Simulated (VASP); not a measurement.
# Cd (I4/mmm) in VASP: notebook, part 2 of 2

VASP 6.6.1.

### Step 4. Single point, PBE (22.91 Å³/atom)

File INCAR:

```
SYSTEM = Cd
PREC = Accurate
ENCUT = 520
EDIFF = 1E-6
ISMEAR = 0
SIGMA = 0.15
LREAL = .FALSE.
LASPH = .TRUE.
NELM = 100
ALGO = Normal
ISIF = 2
LWAVE = .FALSE.
LCHARG = .TRUE.
GGA = PE
LELF = .TRUE.
LVHAR = .TRUE.
NBANDS = 12
```

File KPOINTS:

```
Automatic mesh
0
G
  18 18 18
  0 0 0
```

File POSCAR:

```
Cd
1.0
    0.0000000000      2.4351324276      1.9315470416
    2.4351324276      0.0000000000      1.9315470416
    2.4351324276      2.4351324276      0.0000000000
Cd
1
Direct
    0.0000000000      0.0000000000      0.0000000000
```

Potentials or basis: VASP PAW PBE potentials, release 64 (Cd).

Started as:

```
$ cat potpaw_PBE.64/Cd/POTCAR > POTCAR
$ mpirun -np 1 vasp_std > vasp.out
```

OUTCAR:

```text
SYSTEM = Cd
   PREC = Accurate
   ENCUT = 520
   EDIFF = 1E-6
   ISMEAR = 0
   LREAL = .FALSE.
   LASPH = .TRUE.
   NELM = 100
   ISIF = 2
   GGA = PE

 ion  position               nearest neighbor table
   1  0.000  0.000  0.000-

  LATTYP: Found a body centered tetragonal cell.
 ALAT       =     3.4437973053
 C/A-ratio  =     1.1217541977

  Lattice vectors:

 A1 = (   0.0000000000,  -2.4351324276,  -1.9315470416)
 A2 = (   0.0000000000,   2.4351324276,  -1.9315470416)
 A3 = (   2.4351324276,   0.0000000000,   1.9315470416)

Analysis of symmetry for initial positions (statically):
=====================================================================
 Subroutine PRICEL returns:
 Original cell was already a primitive cell.

 Routine SETGRP: Setting up the symmetry group for a
 body centered tetragonal supercell.

 Subroutine GETGRP returns: Found 16 space group operations
 (whereof 16 operations were pure point group operations)
 out of a pool of 16 trial point group operations.

The static configuration has the point symmetry D_4h.

[... 167 lines left out ...]
      1      -6.6311      2.00000
      2      -6.6311      2.00000
      3      -6.4343      2.00000
      4      -6.1301      2.00000
      5      -5.9449      2.00000
      6      -5.9341      2.00000
      7      16.9444      0.00000
      8      17.4670      0.00000
      9      17.4701      0.00000
     10      17.4701      0.00000
     11      19.9736      0.00000
     12      19.9736      0.00000
[... 331 lines left out ...]
 k-point    24 :      -0.2222    0.0556    0.0000
  band No.  band energies     occupation
      1      -6.6783      2.00000
      2      -6.6211      2.00000
      3      -6.1944      2.00000
      4      -6.1843      2.00000
      5      -5.9920      2.00000
      6      -4.4141      2.00000
      7       9.7134      0.00000
      8      15.0615      0.00000
      9      15.1486      0.00000
     10      16.3945      0.00000
     11      17.5309      0.00000
     12      17.8936      0.00000

 [... further k-points ...]

------------------------ aborting loop because EDIFF is reached ----------------------------------------

  FORCE on cell =-STRESS in cart. coord.  units (eV):
  Direction    XX          YY          ZZ          XY          YZ          ZX
  --------------------------------------------------------------------------------------
  -------------------------------------------------------------------------------------
  Total        0.0085741      0.0085741      0.3204896      0.0000000      0.0000000      0.0000000
  in kB        0.5996809      0.5996809     22.4152773      0.0000000      0.0000000      0.0000000
  external PRESSURE =       7.8715464 kB  Pullay stress =       0.0000000 kB

 VOLUME and BASIS-vectors are now :
 -----------------------------------------------------------------------------
  energy-cutoff  :      520.00
  volume of cell :       22.91
      direct lattice vectors                 reciprocal lattice vectors
     0.000000000  2.435132428  1.931547042    -0.205327642  0.205327642  0.258859862
     2.435132428  0.000000000  1.931547042     0.205327642 -0.205327642  0.258859862
     2.435132428  2.435132428  0.000000000     0.205327642  0.205327642 -0.258859862

 POSITION                                       TOTAL-FORCE (eV/Angst)
 -----------------------------------------------------------------------------------
      0.00000      0.00000      0.00000         0.000000      0.000000      0.000000
 -----------------------------------------------------------------------------------
    total drift:                               -0.000000     -0.000000      0.000000

  FREE ENERGIE OF THE ION-ELECTRON SYSTEM (eV)
  ---------------------------------------------------
  free  energy   TOTEN  =        -0.7028687893 eV

  energy  without entropy=       -0.6987082034  energy(sigma->0) =       -0.70078850
```

OSZICAR:

```text
N       E                     dE             d eps       ncg     rms          rms(c)
DAV:   1     0.702007091026E+02    0.70201E+02   -0.69266E+03 12272   0.987E+02
DAV:   2     0.556169651922E+00   -0.69645E+02   -0.66062E+02 12700   0.236E+02
DAV:   3    -0.740862441034E+00   -0.12970E+01   -0.12965E+01 13484   0.360E+01
DAV:   4    -0.742442043330E+00   -0.15796E-02   -0.15796E-02 12788   0.125E+00
DAV:   5    -0.742445792007E+00   -0.37487E-05   -0.37489E-05 13240   0.611E-02    0.277E+00
DAV:   6    -0.704217796442E+00    0.38228E-01   -0.10531E-01 13312   0.404E+00    0.226E+00
DAV:   7    -0.702590958947E+00    0.16268E-02   -0.98776E-03 12812   0.102E+00    0.112E+00
DAV:   8    -0.702829844547E+00   -0.23889E-03   -0.13466E-03 11980   0.494E-01    0.578E-02
DAV:   9    -0.702863620926E+00   -0.33776E-04   -0.14015E-05 13392   0.369E-02    0.103E-02
DAV:  10    -0.702868856067E+00   -0.52351E-05   -0.43421E-06 12124   0.221E-02    0.132E-03
DAV:  11    -0.702868789330E+00    0.66736E-07   -0.15156E-08  6088   0.131E-03
   1 F= -.70286879E+00 E0= -.70078850E+00  d E =-.416059E-02
```

It took 32 s on 1 thread of Intel Xeon 6975P-C (Granite Rapids), shared host; peak memory 0.24 GiB.

Results:

| Quantity | Value |
| --- | --- |
| Free energy | -0.7029 eV |
| Pressure | 0.8 GPa |
| Band gap on the k mesh | zero (bands 6 and 7 overlap by 3.50 eV) |

Levels at points of the mesh, in eV from the Fermi level:
```tsv
k point	band 4	band 5	band 6	band 7	band 8	band 9
(0.00, 0.00, 0.00)	-8.70	-8.51	-8.50	14.37	14.90	14.90
(0.50, 0.00, 0.00)	-8.50	-8.21	-2.10	-1.26	9.88	10.63
(0.50, 0.50, 0.00)	-8.25	-8.25	1.73	4.35	4.35	4.42
(0.50, 0.00, 0.50)	-8.47	-8.15	-1.61	-0.33	7.93	8.55
```

### Step 5. Single point, PBE (22.91 Å³/atom)

File INCAR:

```
  PREC = Accurate
  ENCUT = 520
  EDIFF = 1E-6
  ISMEAR = 0
  SIGMA = 0.15
  LREAL = F
  LASPH = T
  NELM = 80
  ALGO = Fast
  ISIF = 2
  LWAVE = F
  LCHARG = F
  GGA = PE
  NBANDS = 12
```

File KPOINTS:

```
regular mesh
0
Gamma
  18 18 18
```

File POSCAR:

```
Cd
1.0
    0.0000000000      2.3129170875      2.1410673479
    2.3129170875      0.0000000000      2.1410673479
    2.3129170875      2.3129170875      0.0000000000
Cd
1
Direct
    0.0000000000      0.0000000000      0.0000000000
```

Started as:

```
$ cat potpaw_PBE.64/Cd/POTCAR > POTCAR
$ mpirun -np 1 vasp_std > vasp.out
```

Run time: 27 s. Hardware: 1 thread of Intel Xeon 6975P-C (Granite Rapids), shared host; peak memory 0.24 GiB.

It converged, with:

- Free energy: -0.7355 eV
- Pressure: 0.3 GPa
- Band gap on the k mesh: zero (bands 6 and 7 overlap by 3.35 eV)

Stress tensor (GPa, compression positive):
```
-0.31  0.00  0.00
 0.00 -0.31  0.00
 0.00  0.00  1.43
```

Levels at points of the mesh, in eV from the Fermi level:
```tsv
k point	band 3	band 4	band 5	band 6	band 7	band 8	band 9	band 10
(0.00, 0.00, 0.00)	-8.88	-8.72	-8.53	-8.44	13.79	14.47	14.54	14.54
(0.50, 0.00, 0.00)	-8.92	-8.33	-8.23	-2.13	-1.38	11.30	11.87	14.03
(0.50, 0.50, 0.00)	-8.29	-8.18	-8.18	0.02	2.27	5.84	5.84	9.81
(0.50, 0.00, 0.50)	-8.31	-8.27	-8.13	-1.00	0.69	6.94	7.20	11.12
```

### Step 6. Single point, PBE (23.52 Å³/atom)

This run uses another cell than the first one, of 23.52 Å³/atom.

File INCAR:

```
PREC = Accurate ; ENCUT = 520
EDIFF = 1E-6 ; ISMEAR = 0
SIGMA = 0.15 ; LREAL = F
LASPH = T ; NELM = 100
ALGO = Fast ; ISIF = 2
LWAVE = F ; LCHARG = F
GGA = PE ; NBANDS = 12
```

KPOINTS is that of step 5.

File POSCAR:

```
Cd
1.0
    0.0000000000      2.1599282936      2.5206363187
    2.1599282936      0.0000000000      2.5206363187
    2.1599282936      2.1599282936      0.0000000000
Cd
1
Direct
    0.0000000000      0.0000000000      0.0000000000
```

Potentials or basis: VASP PAW PBE potentials, release 64 (Cd).

Started as:

```
$ cat potpaw_PBE.64/Cd/POTCAR > POTCAR
$ mpirun -np 1 vasp_std > vasp.out
```

Wall time 48 s (1 thread of Intel Xeon 6975P-C (Granite Rapids), shared host); peak memory 0.25 GiB.

It converged, with:

```
Free energy            : -0.7083 eV
Pressure               : 0.1 GPa
Band gap on the k mesh : zero (bands 6 and 7 overlap by 3.11 eV)
```

Stress tensor (GPa, compression positive):
```
 1.22  0.00  0.00
 0.00  1.22  0.00
 0.00  0.00 -2.06
```

Levels at points of the mesh, in eV from the Fermi level:
```csv
k point,band 2,band 3,band 4,band 5,band 6,band 7,band 8,band 9,band 10,band 11
"(0.00, 0.00, 0.00)",-8.83,-8.79,-8.79,-8.39,-8.26,13.90,14.27,14.27,14.64,15.89
"(0.50, 0.00, 0.00)",-9.15,-8.79,-8.33,-8.20,-2.01,-1.36,9.37,13.42,13.71,14.00
"(0.50, 0.50, 0.00)",-9.43,-8.25,-8.22,-8.22,-1.70,-0.84,8.18,8.18,12.05,12.28
"(0.50, 0.00, 0.50)",-9.44,-8.36,-8.31,-8.00,0.05,2.19,5.58,6.28,9.80,10.02
```

### Step 7. The runs side by side

| cell | gap on the mesh (eV) | pressure (GPa) |
| --- | --- | --- |
| a = 3.290, b = 3.290, c = 3.028 Å, angles 62.6, 62.6, 54.8°, 1 atom | none | 1.2 |
| a = 3.108, b = 3.108, c = 3.720 Å, angles 53.2, 53.2, 73.5°, 1 atom | none | 0.9 |
| a = 3.108, b = 3.108, c = 3.444 Å, angles 56.4, 56.4, 67.3°, 1 atom | none | 0.8 |
| a = 3.152, b = 3.152, c = 3.271 Å, angles 58.7, 58.7, 62.5°, 1 atom | none | 0.3 |
| a = 3.319, b = 3.319, c = 3.055 Å, angles 62.6, 62.6, 54.8°, 1 atom | none | 0.1 |

Alike in all rows: task single point; level PBE; potentials or basis VASP PAW PBE potentials, release 64 (Cd); no spin polarisation; k mesh 18 × 18 × 18; cutoff (eV) 520; smearing gaussian 0.15 eV.

Absolute energies hang on the potentials; compare differences alone.
